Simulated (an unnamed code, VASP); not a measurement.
**Sn: VASP beside the unnamed code**

```
Sn
1.0
     0.00000    3.32782    3.32782
     3.32782    0.00000    3.32782
     3.32782    3.32782    0.00000
Sn
2
Direct
  0.87500 0.87500 0.87500
  0.12500 0.12500 0.12500
```

Alike in both runs: functional PBE; k mesh 11 × 11 × 11; occupations fermi-dirac, width 0.05 eV; non-collinear spin, spin-orbit coupling.

The unnamed code relaxed the structure, and its values are those at the end. VASP's run is a single point on that final structure, the one shown.

|  | VASP | unnamed code |
| --- | --- | --- |
| version | VASP 6.6.1 | unnamed code |
| potentials or method | VASP PAW PBE potentials, release 64 (Sn_d) | PAW with the unnamed code's default frozen-core files, fully relativistic files with spin-orbit coupling |
| plane-wave cutoff (eV) | 520 | 420 |
| valence electrons in the cell | 28 | 28 |

|  | VASP | unnamed code | unnamed code less VASP |
| --- | --- | --- | --- |
| pressure (GPa) | 0.0 | 0.0 | +0.01 |

Run times:

|  | VASP | unnamed code |
| --- | --- | --- |
| wall time | not given | 54 s |
| run on | 1 core | 2 threads |
| processor | Intel Xeon 8259CL | Arm Neoverse V1 |
| launch command | `mpirun -np 1 vasp_ncl > vasp.out` | `dft run input.yaml --threads 2 --pin off --max-ram 5120MiB --backend cpu --events-out ev --progress --plain --runs-dir out` |

Each time is that of a single run on a host shared with other jobs, which can slow it. The unnamed code's time covers its whole relaxation, of 5 steps. The unnamed code was a development build. These times show the scale of the cost.
